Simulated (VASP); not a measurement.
# GaN (R-3m) in VASP: single point with PBEsol

Aim: the single point of GaN with PBEsol.

Everything below comes from runs of VASP 6.6.1. Logs are shortened: lines on timing, memory, paths and dates and some standing lists are left out, and cuts for length are marked.

**1. The cell of the first run**

It takes space group R-3m (No. 166, trigonal). Conventional cell: a = 3.474 Å, b = 3.474 Å, c = 17.773 Å, α = 90.00°, β = 90.00°, γ = 120.00°. Ga (site symmetry 3m) has 3 N at 2.12 Å and 1 Ga at 2.65 Å within 2.8 Å. N (site symmetry 3m) has 1 N at 1.87 Å and 3 Ga at 2.12 Å within 2.5 Å.

**2. Single point, PBEsol (P replaced by N, lengths x 0.906, strained)**

File INCAR:

```
SYSTEM = GaN
PREC = Accurate
ENCUT = 600
EDIFF = 1E-6
ISMEAR = 0
SIGMA = 0.1
LREAL = .FALSE.
LASPH = .TRUE.
NELM = 120
ALGO = Normal
ISIF = 2
LWAVE = .FALSE.
LCHARG = .TRUE.
GGA = PS
LELF = .TRUE.
LVHAR = .TRUE.
NBANDS = 26
GGA_COMPAT = .FALSE.
```

File KPOINTS:

```
Automatic mesh
0
G
  6 6 6
  0 0 0
```

File POSCAR:

```
GaN
1.0
    1.7372367509      1.0029941058      5.9244709719
   -1.7372367509      1.0029941058      5.9244709719
    0.0000000000     -2.0059882116      5.9244709719
Ga N
2 2
Direct
    0.4254407932      0.4254407932      0.4254407932
    0.5745592068      0.5745592068      0.5745592068
    0.0526694064      0.0526694064      0.0526694064
    0.9473305936      0.9473305936      0.9473305936
```

Potentials or basis: VASP PAW PBE potentials, release 64 (Ga_d, N).

Launch:

```
> cat potpaw_PBE.64/Ga_d/POTCAR potpaw_PBE.64/N/POTCAR > POTCAR
> mpirun -np 1 vasp_std > vasp.out
```

OUTCAR:

```text
SYSTEM = GaN
   PREC = Accurate
   ENCUT = 600
   EDIFF = 1E-6
   ISMEAR = 0
   LREAL = .FALSE.
   LASPH = .TRUE.
   NELM = 120
   ISIF = 2
   GGA = PS

 ion  position               nearest neighbor table
   1  0.425  0.425  0.425-   3 2.12   3 2.12   3 2.12   2 2.65
   2  0.575  0.575  0.575-   4 2.12   4 2.12   4 2.12   1 2.65
   3  0.053  0.053  0.053-   1 2.12   1 2.12   1 2.12
   4  0.947  0.947  0.947-   2 2.12   2 2.12   2 2.12

  LATTYP: Found a trigonal (rhomboedric) cell.
 ALAT       =     6.2548657061
 COS(alpha) =     0.8457191465

  Lattice vectors:

 A1 = (   1.7372367509,   1.0029941058,   5.9244709719)
 A2 = (  -1.7372367509,   1.0029941058,   5.9244709719)
 A3 = (   0.0000000000,  -2.0059882116,   5.9244709719)

Analysis of symmetry for initial positions (statically):
=====================================================================
 Subroutine PRICEL returns:
 Original cell was already a primitive cell.

 Routine SETGRP: Setting up the symmetry group for a
 trigonal (rhombohedral) supercell.

 Subroutine GETGRP returns: Found 12 space group operations
 (whereof 12 operations were pure point group operations)
 out of a pool of 12 trial point group operations.

The static configuration has the point symmetry D_3d.

Analysis of symmetry for dynamics (positions and initial velocities):
=====================================================================
 Subroutine PRICEL returns:
 Original cell was already a primitive cell.

 Routine SETGRP: Setting up the symmetry group for a
 trigonal (rhombohedral) supercell.

 Subroutine GETGRP returns: Found 12 space group operations
 (whereof 12 operations were pure point group operations)
 out of a pool of 12 trial point group operations.

The dynamic configuration has the point symmetry D_3d.

 Subroutine INISYM returns: Found 12 space group operations
 (whereof 12 operations are pure point group operations),
 and found     1 'primitive' translations

----------------------------------------------------------------------------------------

                                     Primitive cell

  volume of cell :      61.9381

  direct lattice vectors                    reciprocal lattice vectors
     1.737236751  1.002994106  5.924470972     0.287813391  0.166169139  0.056263814
    -1.737236751  1.002994106  5.924470972    -0.287813391  0.166169139  0.056263814
     0.000000000 -2.005988212  5.924470972     0.000000000 -0.332338277  0.056263814

  length of vectors
     6.254865706  6.254865706  6.254865706     0.337067274  0.337067274  0.337067274

  position of ions in fractional coordinates (direct lattice)
     0.425440793  0.425440793  0.425440793
     0.574559207  0.574559207  0.574559207
     0.052669406  0.052669406  0.052669406
     0.947330594  0.947330594  0.947330594

  ion indices of the primitive-cell ions
   primitive index   ion index
                 1           1
                 2           2
                 3           3
                 4           4

----------------------------------------------------------------------------------------

 KPOINTS: Automatic mesh

Automatic generation of k-mesh.
 Grid dimensions read from file:
 generate k-points for:    6    6    6

 Generating k-lattice:

  Cartesian coordinates                     Fractional coordinates (reciprocal lattice)
     0.047968898  0.027694856  0.009377302     0.166666667  0.000000000 -0.000000000
    -0.047968898  0.027694856  0.009377302     0.000000000  0.166666667 -0.000000000
     0.000000000 -0.055389713  0.009377302    -0.000000000 -0.000000000  0.166666667

  Length of vectors
     0.056177879  0.056177879  0.056177879

  Shift w.r.t. Gamma in fractional coordinates (k-lattice)
     0.000000000  0.000000000  0.000000000

 Subroutine IBZKPT returns following result:
 ===========================================

 Found     32 irreducible k-points:

 Following reciprocal coordinates:
            Coordinates               Weight
  0.000000  0.000000  0.000000      1.000000
  0.166667  0.000000 -0.000000      6.000000
  0.333333 -0.000000 -0.000000      6.000000
  0.500000  0.000000 -0.000000      3.000000
  0.166667  0.166667 -0.000000      6.000000
  0.333333  0.166667 -0.000000     12.000000
[... 16 lines left out ...]
  0.500000  0.500000  0.166667      6.000000
 -0.333333  0.500000  0.166667     12.000000
 [... further k-points ...]
   k-points           NKPTS =     32   k-points in BZ     NKDIM =     32   number of bands    NBANDS=     26
   number of dos      NEDOS =    301   number of ions     NIONS =      4
   total plane-waves  NPLWV = 125000
   dimension x,y,z NGX =    50 NGY =   50 NGZ =   50
   dimension x,y,z NGXF=   100 NGYF=  100 NGZF=  100
   ions per type =               2   2
   NGX,Y,Z   is equivalent  to a cutoff of  13.29, 13.29, 13.29 a.u.
   NGXF,Y,Z  is equivalent  to a cutoff of  26.58, 26.58, 26.58 a.u.
 SYSTEM =  GaN
   PREC   = accura    normal or accurate (medium, high low for compatibility)
   ISTART =      0    job   : 0-new  1-cont  2-samecut
   ICHARG =      2    charge: 1-file 2-atom 10-const
   ISPIN  =      1    spin polarized calculation?
   LNONCOLLINEAR =      F non collinear calculations
   LSORBIT =      F    spin-orbit coupling
   LASPH  =      T    aspherical Exc in radial PAW
   ENCUT  =  600.0 eV  44.10 Ry    6.64 a.u.  12.49 12.49 12.49*2*pi/ulx,y,z
   NELM   =    120;   NELMIN=  2; NELMDL= -5     # of ELM steps
   EDIFF  = 0.1E-05   stopping-criterion for ELM
   LREAL  =      F    real-space projection
[... 7 lines left out ...]
   TEBEG  =    0.0;   TEEND  =   0.0 temperature during run
   PSTRESS=    0.0 pullay stress
   NELECT =      36.0000    total number of electrons
   NUPDOWN=      -1.0000    fix difference up-down
   EMIN   =  10.00;   EMAX   =-10.00  energy-range for DOS
   EFERMI =   0.00;   METHOD = LEGACY
   ISMEAR =     0;   SIGMA  =   0.10  broadening in eV -4-tet -1-fermi 0-gaus
   EFERMI_NEDOS =   21; number of points for ismear=-14 and -15
   IALGO  =     38    algorithm
   IMIX   =      4    mixing-type and parameters
     AMIX     =   0.40;   BMIX     =  1.00
     AMIX_MAG =   1.60;   BMIX_MAG =  1.00
  volume/ion in A,a.u.               =      15.48       104.49
  Fermi-wavevector in a.u.,A,eV,Ry     =   1.366227  2.581795 25.396318  1.866577
  Thomas-Fermi vector in A             =   2.492386
   LORBIT       =      0    0 simple, 1 ext, 2 COOP (PROOUT), +10 PAW based schemes
   GGA     = PS    functional components
   LHFCALC =     F    Hartree Fock is set to
   AEXX    =    0.0000 exact exchange contribution
   IVDW    =     0    specifies the selected vdW correction
   LEPSILON=     F    determine dielectric tensor
   LRPA    =     F    only Hartree local field effects (RPA)
 non-spin polarized calculation
 Gauss-broadening in eV      SIGMA  =   0.10
  energy-cutoff  :      600.00
  volume of cell :       61.94
 maximum number of plane-waves:      2080
 NGX is ok and might be reduce to    50

 number of electron      35.9999999 magnetization

 Free energy of the ion-electron system (eV)
  ---------------------------------------------------
  ext. energy  EPLUGINS =         0.00000000
  ---------------------------------------------------
  free energy    TOTEN  =       -22.57554973 eV

  energy without entropy =      -22.57433298  energy(sigma->0) =      -22.57494136

 E-fermi :   3.3479     XC(G=0): -10.3961

 val. band max:        3.3262875633   @ k =   0.5000   0.5000   0.0000
 cond. band min:       3.4356310406   @ k =   0.1667   0.1667   0.1667
 fundamental gap:      0.1093434773
 Fermi energy:         3.3478538408

 k-point     1 :       0.0000    0.0000    0.0000
  band No.  band energies     occupation
      1     -12.5075      2.00000
      2     -11.0969      2.00000
      3     -10.9123      2.00000
      4     -10.8871      2.00000
      5     -10.8871      2.00000
      6     -10.8728      2.00000
[... 18 lines left out ...]
     25      11.4265      0.00000
     26      13.2277      0.00000

 k-point     2 :       0.1667    0.0000   -0.0000
  band No.  band energies     occupation
      1     -12.4020      2.00000
      2     -11.1417      2.00000
      3     -10.9450      2.00000
      4     -10.8721      2.00000
      5     -10.8504      2.00000
      6     -10.8297      2.00000
[... 18 lines left out ...]
     25      12.1067      0.00000
     26      13.5799      0.00000

 k-point     3 :       0.3333   -0.0000   -0.0000
  band No.  band energies     occupation
      1     -12.2289      2.00000
      2     -11.2175      2.00000
      3     -10.9309      2.00000
      4     -10.8550      2.00000
      5     -10.8491      2.00000
      6     -10.8109      2.00000
[... 18 lines left out ...]
     25      11.8970      0.00000
     26      13.3672      0.00000

 k-point     4 :       0.5000    0.0000   -0.0000
  band No.  band energies     occupation
      1     -12.1640      2.00000
      2     -11.2522      2.00000
      3     -10.9163      2.00000
      4     -10.8656      2.00000
      5     -10.8519      2.00000
      6     -10.7961      2.00000
[... 18 lines left out ...]
     25      11.1056      0.00000
     26      13.8403      0.00000
[... 496 lines left out ...]
      1     -12.1694      2.00000
      2     -11.2260      2.00000
      3     -10.9364      2.00000
      4     -10.8669      2.00000
      5     -10.8535      2.00000
      6     -10.7924      2.00000
[... 18 lines left out ...]
     25      11.9057      0.00000
     26      13.2889      0.00000

 k-point    23 :       0.5000    0.5000    0.1667
  band No.  band energies     occupation
      1     -12.2259      2.00000
      2     -11.2177      2.00000
      3     -10.9318      2.00000
      4     -10.8691      2.00000
      5     -10.8493      2.00000
      6     -10.8055      2.00000
[... 18 lines left out ...]
     25      11.2830      0.00000
     26      13.3853      0.00000

 k-point    24 :      -0.3333    0.5000    0.1667
  band No.  band energies     occupation
      1     -12.1678      2.00000
      2     -11.2283      2.00000
      3     -10.9292      2.00000
      4     -10.8700      2.00000
      5     -10.8592      2.00000
      6     -10.7904      2.00000
[... 18 lines left out ...]
     25      11.7699      0.00000
     26      13.5262      0.00000

 [... further k-points ...]
[... 5 lines left out ...]
  --------------------------------------------------------------------------------------
  -------------------------------------------------------------------------------------
  Total       -8.9739066     -8.9739066     -8.0246441      0.0000000      0.0000000      0.0000000
  in kB     -232.1314115   -232.1314115   -207.5764830      0.0000000      0.0000000      0.0000000
  external PRESSURE =    -223.9464353 kB  Pullay stress =       0.0000000 kB

 VOLUME and BASIS-vectors are now :
 -----------------------------------------------------------------------------
  energy-cutoff  :      600.00
  volume of cell :       61.94
      direct lattice vectors                 reciprocal lattice vectors
     1.737236751  1.002994106  5.924470972     0.287813391  0.166169139  0.056263814
    -1.737236751  1.002994106  5.924470972    -0.287813391  0.166169139  0.056263814
     0.000000000 -2.005988212  5.924470972     0.000000000 -0.332338277  0.056263814

 POSITION                                       TOTAL-FORCE (eV/Angst)
 -----------------------------------------------------------------------------------
      0.00000      0.00000      7.56153         0.000000      0.000000     -0.307918
      0.00000      0.00000     10.21188         0.000000     -0.000000      0.307918
      0.00000      0.00000      0.93612         0.000000     -0.000000     -1.200932
      0.00000      0.00000     16.83730         0.000000      0.000000      1.200932
 -----------------------------------------------------------------------------------
    total drift:                                0.000000     -0.000000     -0.000000

  FREE ENERGIE OF THE ION-ELECTRON SYSTEM (eV)
  ---------------------------------------------------
  free  energy   TOTEN  =       -22.5755497336 eV

  energy  without entropy=      -22.5743329795  energy(sigma->0) =      -22.57494136
```

Wall time 4.5 min (1 thread of Intel Xeon 8259CL, shared host); peak memory 0.37 GiB.

What came out:

```yaml
Free_energy: -22.5755 eV
Pressure: -22.4 GPa
Largest_force: 1.201 eV/Å
Band_gap_on_the_k_mesh: zero (bands 18 and 19 overlap by 0.06 eV)
```

Forces in eV/Å, atoms in the order of the input:
```
Ga   0.000  0.000 -0.308
Ga   0.000  0.000  0.308
N    0.000  0.000 -1.201
N    0.000  0.000  1.201
```

Caveat: the cell differs from its parent crystal (P replaced by N, lengths x 0.906, strained); the cell stands under tension; semilocal functionals underestimate gaps, and a narrow one can read as zero; the PAW data sets were made with another functional, which shifts forces and pressure a little.

The gap in the log of VASP goes by the Fermi energy; the results here count the filled bands.